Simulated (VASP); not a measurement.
Input of a VASP 6.6.1 run:

File INCAR:

```
ALGO = Normal
EDIFF = 1E-8
ENCUT = 600
GGA = PE
IBRION = 6
ISIF = 3
ISMEAR = -1
LASPH = True
LCHARG = True
LREAL = False
LWAVE = False
NELM = 100
NFREE = 2
NSW = 1
POTIM = 0.015
PREC = Accurate
SIGMA = 0.05
```

File KPOINTS:

```
k-points
0
Gamma
  6 6 6
```

File POSCAR:

```
CdS
1.0
    0.0000000000      2.9165000000      2.9165000000
    2.9165000000      0.0000000000      2.9165000000
    2.9165000000      2.9165000000      0.0000000000
Cd S
1 1
Direct
    0.0000000000      0.0000000000      0.0000000000
    0.7500000000      0.7500000000      0.7500000000
```

Potentials or basis: VASP PAW PBE potentials, release 64 (Cd, S).

The run is started by

```console
$ cat potpaw_PBE.64/Cd/POTCAR potpaw_PBE.64/S/POTCAR > POTCAR
$ mpirun -np 1 vasp_std > vasp.out
```

Q: What does it give for the elastic constants C11, C12, C44?

A: 79, 62, 24 GPa.

Q: What does it give for the Voigt bulk modulus?

A: 68 GPa.

Q: Estimate the highest phonon frequency at Γ, LO-TO splitting left out.

A: 239 cm⁻¹.

Clamped-ion elastic tensor (GPa):
```
79 62 62  0  0  0
62 79 62  0  0  0
62 62 79  0  0  0
 0  0  0 56  0  0
 0  0  0  0 56  0
 0  0  0  0  0 56
```

Note on the elastic constants: the cell is under a pressure of 3.2 GPa, the mean of the first three numbers on OUTCAR's first "in kB" line. By convention, VASP's IBRION = 6 tables give the curvature of the energy in logarithmic strain, while the moduli and stability follow from the slopes of stress against strain. In a stressed cell the two differ by the pressure in the nine constants of the upper-left block (C11, C12, …, C33). So 3.2 GPa was added to those nine, and the others, such as C44, are unchanged. That makes C11 79 GPa in place of 75, and the Voigt bulk modulus 68 GPa in place of 65.

Caveat: the cell is under stress, which shifts elastic constants.

Run time: the PBE elastic-constant run behind this (2 atoms in its input) took 13 min of wall time on one MPI rank of Intel Xeon 8259CL. The host was shared with other jobs, which can slow a run.
